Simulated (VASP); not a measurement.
# Hf (P6_3/mmc) in VASP: single point with PBE+D3(BJ)

Aim: the single point of Hf with PBE+D3(BJ).

All numbers are computed with VASP 6.6.1; they aren't measurements. Logs are shortened: lines on timing, memory, paths and dates and some standing lists are left out, and cuts for length are marked.

## (1) The cell of the first run

It takes space group P6_3/mmc (No. 194, hexagonal). The conventional cell has a = 3.171 Å, b = 3.171 Å, c = 5.016 Å, α = 90.00°, β = 90.00°, γ = 120.00°. Within 4.1 Å of Hf (site symmetry -6m2) lie 12 Hf at 3.11 to 3.17 Å.

## (2) Single point, PBE+D3(BJ)

File INCAR:

```
SYSTEM = Hf
ALGO = Normal
EDIFF = 1E-6
ENCUT = 500
GGA = PE
GGA_COMPAT = .FALSE.
ISIF = 2
ISMEAR = 0
IVDW = 12
LASPH = .TRUE.
LCHARG = .FALSE.
LREAL = .FALSE.
LWAVE = .FALSE.
NBANDS = 17
NELM = 120
PREC = Accurate
SIGMA = 0.1
```

File KPOINTS:

```
k-points
0
G
  15 15 8
  0 0 0
```

File POSCAR:

```
Hf
1.0
    3.1713204857      0.0000000000      0.0000000000
   -1.5856602428      2.7464441041      0.0000000000
    0.0000000000      0.0000000000      5.0162405324
Hf
2
Direct
    0.3333333333      0.6666666667      0.2500000000
    0.6666666667      0.3333333333      0.7500000000
```

Potentials or basis: VASP PAW PBE potentials, release 64 (Hf_pv).

Started as:

```sh
> cat potpaw_PBE.64/Hf_pv/POTCAR > POTCAR
> mpirun -np 1 vasp_std > vasp.out
```

OUTCAR:

```text
SYSTEM = Hf
   EDIFF = 1E-6
   ENCUT = 500
   GGA = PE
   ISIF = 2
   ISMEAR = 0
   IVDW = 12
   LASPH = .TRUE.
   LREAL = .FALSE.
   NELM = 120
   PREC = Accurate
 IVDW          = 12

 ion  position               nearest neighbor table
   1  0.333  0.667  0.250-   2 3.11   2 3.11   2 3.11   2 3.11   2 3.11   2 3.11
   2  0.667  0.333  0.750-   1 3.11   1 3.11   1 3.11   1 3.11   1 3.11   1 3.11

  LATTYP: Found a hexagonal cell.
 ALAT       =     3.1713204857
 C/A-ratio  =     1.5817513730

  Lattice vectors:

 A1 = (   3.1713204857,   0.0000000000,   0.0000000000)
 A2 = (  -1.5856602428,   2.7464441041,   0.0000000000)
 A3 = (   0.0000000000,   0.0000000000,   5.0162405324)

Analysis of symmetry for initial positions (statically):
=====================================================================
 Subroutine PRICEL returns:
 Original cell was already a primitive cell.

 Routine SETGRP: Setting up the symmetry group for a
 hexagonal supercell.

 Subroutine GETGRP returns: Found 24 space group operations
 (whereof 12 operations were pure point group operations)
 out of a pool of 24 trial point group operations.

The static configuration has the point symmetry D_3d.
 The point group associated with its full space group is D_6h.

Analysis of symmetry for dynamics (positions and initial velocities):
=====================================================================
 Subroutine PRICEL returns:
 Original cell was already a primitive cell.

 Routine SETGRP: Setting up the symmetry group for a
 hexagonal supercell.

 Subroutine GETGRP returns: Found 24 space group operations
 (whereof 12 operations were pure point group operations)
 out of a pool of 24 trial point group operations.

The dynamic configuration has the point symmetry D_3d.
 The point group associated with its full space group is D_6h.

 Subroutine INISYM returns: Found 24 space group operations
 (whereof 12 operations are pure point group operations),
 and found     1 'primitive' translations

----------------------------------------------------------------------------------------

                                     Primitive cell

  volume of cell :      43.6907

  direct lattice vectors                    reciprocal lattice vectors
     3.171320486  0.000000000  0.000000000     0.315326062  0.182053587  0.000000000
    -1.585660243  2.746444104  0.000000000     0.000000000  0.364107174  0.000000000
     0.000000000  0.000000000  5.016240532     0.000000000  0.000000000  0.199352482

  length of vectors
     3.171320486  3.171320486  5.016240532     0.364107174  0.364107174  0.199352482

  position of ions in fractional coordinates (direct lattice)
     0.333333333  0.666666667  0.250000000
     0.666666667  0.333333333  0.750000000

  ion indices of the primitive-cell ions
   primitive index   ion index
                 1           1
                 2           2

----------------------------------------------------------------------------------------

 KPOINTS: k-points

Automatic generation of k-mesh.
 Grid dimensions read from file:
 generate k-points for:   15   15    8

 Generating k-lattice:

  Cartesian coordinates                     Fractional coordinates (reciprocal lattice)
     0.021021737  0.012136906  0.000000000     0.066666667  0.000000000  0.000000000
     0.000000000  0.024273812  0.000000000     0.000000000  0.066666667  0.000000000
     0.000000000  0.000000000  0.024919060     0.000000000  0.000000000  0.125000000

  Length of vectors
     0.024273812  0.024273812  0.024919060

  Shift w.r.t. Gamma in fractional coordinates (k-lattice)
     0.000000000  0.000000000  0.000000000

 Subroutine IBZKPT returns following result:
 ===========================================

 Found    135 irreducible k-points:

 Following reciprocal coordinates:
            Coordinates               Weight
  0.000000  0.000000  0.000000      1.000000
  0.066667 -0.000000  0.000000      6.000000
  0.133333 -0.000000  0.000000      6.000000
  0.200000  0.000000  0.000000      6.000000
  0.266667 -0.000000  0.000000      6.000000
  0.333333 -0.000000  0.000000      6.000000
[... 16 lines left out ...]
  0.333333  0.200000  0.000000     12.000000
  0.400000  0.200000  0.000000      6.000000
 [... further k-points ...]
   k-points           NKPTS =    135   k-points in BZ     NKDIM =    135   number of bands    NBANDS=     17
   number of dos      NEDOS =    301   number of ions     NIONS =      2
   total plane-waves  NPLWV =  23040
   dimension x,y,z NGX =    24 NGY =   24 NGZ =   40
   dimension x,y,z NGXF=    48 NGYF=   48 NGZF=   80
   ions per type =               2
   NGX,Y,Z   is equivalent  to a cutoff of  12.58, 12.58, 13.26 a.u.
   NGXF,Y,Z  is equivalent  to a cutoff of  25.16, 25.16, 26.51 a.u.
 SYSTEM =  Hf
   PREC   = accura    normal or accurate (medium, high low for compatibility)
   ISTART =      0    job   : 0-new  1-cont  2-samecut
   ICHARG =      2    charge: 1-file 2-atom 10-const
   ISPIN  =      1    spin polarized calculation?
   LNONCOLLINEAR =      F non collinear calculations
   LSORBIT =      F    spin-orbit coupling
   LASPH  =      T    aspherical Exc in radial PAW
   ENCUT  =  500.0 eV  36.75 Ry    6.06 a.u.   5.78  5.78  9.15*2*pi/ulx,y,z
   NELM   =    120;   NELMIN=  2; NELMDL= -5     # of ELM steps
   EDIFF  = 0.1E-05   stopping-criterion for ELM
   LREAL  =      F    real-space projection
[... 7 lines left out ...]
   TEBEG  =    0.0;   TEEND  =   0.0 temperature during run
   PSTRESS=    0.0 pullay stress
   NELECT =      20.0000    total number of electrons
   NUPDOWN=      -1.0000    fix difference up-down
   EMIN   =  10.00;   EMAX   =-10.00  energy-range for DOS
   EFERMI =   0.00;   METHOD = LEGACY
   ISMEAR =     0;   SIGMA  =   0.10  broadening in eV -4-tet -1-fermi 0-gaus
   EFERMI_NEDOS =   21; number of points for ismear=-14 and -15
   IALGO  =     38    algorithm
   IMIX   =      4    mixing-type and parameters
     AMIX     =   0.40;   BMIX     =  1.00
     AMIX_MAG =   1.60;   BMIX_MAG =  1.00
  volume/ion in A,a.u.               =      21.85       147.42
  Fermi-wavevector in a.u.,A,eV,Ry     =   1.261697  2.384262 21.658834  1.591879
  Thomas-Fermi vector in A             =   2.395143
   LORBIT       =      0    0 simple, 1 ext, 2 COOP (PROOUT), +10 PAW based schemes
   GGA     = PE    functional components
   LHFCALC =     F    Hartree Fock is set to
   AEXX    =    0.0000 exact exchange contribution
   IVDW    =    12    specifies the selected vdW correction
   LEPSILON=     F    determine dielectric tensor
   LRPA    =     F    only Hartree local field effects (RPA)
 non-spin polarized calculation
 Gauss-broadening in eV      SIGMA  =   0.10
  energy-cutoff  :      500.00
  volume of cell :       43.69
 maximum number of plane-waves:      1130
 NGX is ok and might be reduce to    24

 number of electron      19.9999998 magnetization

 Free energy of the ion-electron system (eV)
  ---------------------------------------------------
  ext. energy  EPLUGINS =         0.00000000
  ---------------------------------------------------
  free energy    TOTEN  =       -19.84244701 eV

  energy without entropy =      -19.83520892  energy(sigma->0) =      -19.83882797

 E-fermi :   5.0918     XC(G=0): -11.3920

 val. band max:        5.0884561012   @ k =   0.1333   0.0667   0.3750
 cond. band min:       5.1110330435   @ k =   0.0667  -0.0000   0.5000
 fundamental gap:      0.0225769422
 Fermi energy:         5.0918006944

 k-point     1 :       0.0000    0.0000    0.0000
  band No.  band energies     occupation
      1     -25.9763      2.00000
      2     -25.1692      2.00000
      3     -25.1692      2.00000
      4     -25.0371      2.00000
      5     -25.0313      2.00000
      6     -25.0313      2.00000
[... 9 lines left out ...]
     16       7.7715      0.00000
     17      10.5465      0.00000

 k-point     2 :       0.0667   -0.0000    0.0000
  band No.  band energies     occupation
      1     -25.9638      2.00000
      2     -25.1960      2.00000
      3     -25.1782      2.00000
      4     -25.0597      2.00000
      5     -25.0429      2.00000
      6     -25.0348      2.00000
[... 9 lines left out ...]
     16       7.6364      0.00000
     17      10.6615      0.00000

 k-point     3 :       0.1333   -0.0000    0.0000
  band No.  band energies     occupation
      1     -25.9274      2.00000
      2     -25.2718      2.00000
      3     -25.2031      2.00000
      4     -25.1385      2.00000
      5     -25.0601      2.00000
      6     -25.0453      2.00000
[... 9 lines left out ...]
     16       7.6109      0.00000
     17      10.9156      0.00000

 k-point     4 :       0.2000    0.0000    0.0000
  band No.  band energies     occupation
      1     -25.8703      2.00000
      2     -25.3834      2.00000
      3     -25.2508      2.00000
      4     -25.2385      2.00000
      5     -25.0889      2.00000
      6     -25.0618      2.00000
[... 9 lines left out ...]
     16       8.1985      0.00000
     17      11.1963      0.00000
[... 343 lines left out ...]
      1     -25.6491      2.00000
      2     -25.6196      2.00000
      3     -25.5744      2.00000
      4     -25.3783      2.00000
      5     -25.2446      2.00000
      6     -25.2283      2.00000
[... 9 lines left out ...]
     16      11.2047      0.00000
     17      11.5620      0.00000

 k-point    23 :       0.3333    0.2000    0.0000
  band No.  band energies     occupation
      1     -25.7045      2.00000
      2     -25.5753      2.00000
      3     -25.5497      2.00000
      4     -25.4387      2.00000
      5     -25.2987      2.00000
      6     -25.2572      2.00000
[... 9 lines left out ...]
     16      11.1869      0.00000
     17      12.1341      0.00000

 k-point    24 :       0.4000    0.2000    0.0000
  band No.  band energies     occupation
      1     -25.7238      2.00000
      2     -25.5683      2.00000
      3     -25.5158      2.00000
      4     -25.4680      2.00000
      5     -25.3270      2.00000
      6     -25.2671      2.00000
[... 9 lines left out ...]
     16      11.1797      0.00000
     17      11.6765      0.00000

 [... further k-points ...]

------------------------ aborting loop because EDIFF is reached ----------------------------------------

 Edisp (eV)   -0.92314

 E8    (eV) :    -0.4954

  FORCE on cell =-STRESS in cart. coord.  units (eV):
  Direction    XX          YY          ZZ          XY          YZ          ZX
  --------------------------------------------------------------------------------------
  -------------------------------------------------------------------------------------
  Total      -0.11165    -0.11165    -0.13899    -0.00000     0.00000     0.00000
  in kB      -4.09430    -4.09430    -5.09682    -0.00000     0.00000     0.00000
  external pressure =       -4.43 kB  Pullay stress =        0.00 kB

 VOLUME and BASIS-vectors are now :
 -----------------------------------------------------------------------------
  energy-cutoff  :      500.00
  volume of cell :       43.69
      direct lattice vectors                 reciprocal lattice vectors
     3.171320486  0.000000000  0.000000000     0.315326062  0.182053587  0.000000000
    -1.585660243  2.746444104  0.000000000     0.000000000  0.364107174  0.000000000
     0.000000000  0.000000000  5.016240532     0.000000000  0.000000000  0.199352482

 POSITION                                       TOTAL-FORCE (eV/Angst)
 -----------------------------------------------------------------------------------
     -0.00000      1.83096      1.25406         0.000000     -0.000000      0.000000
      1.58566      0.91548      3.76218        -0.000000      0.000000      0.000000
 -----------------------------------------------------------------------------------
    total drift:                               -0.000000      0.000000     -0.000000

  FREE ENERGIE OF THE ION-ELECTRON SYSTEM (eV)
  ---------------------------------------------------
  free  energy   TOTEN  =       -20.7655862021 eV

  energy  without entropy=      -20.7583481113  energy(sigma->0) =      -20.76196716
```

Wall time 84 s (1 thread of Intel Xeon (Emerald Rapids), shared host); peak memory 0.23 GiB.

What came out:

```
Free energy                : -20.7656 eV
Pressure                   : -0.4 GPa
Band gap on the k mesh     : zero (bands 10 and 11 overlap by 1.63 eV)
Dispersion energy per atom : -0.462 eV
```

Stress tensor (GPa, compression positive):
```
-0.41  0.00  0.00
 0.00 -0.41  0.00
 0.00  0.00 -0.51
```

Caveat: spin-orbit coupling is left out, which moves the levels of the heavy elements.

The gap in the log of VASP goes by the Fermi energy; the results here count the filled bands.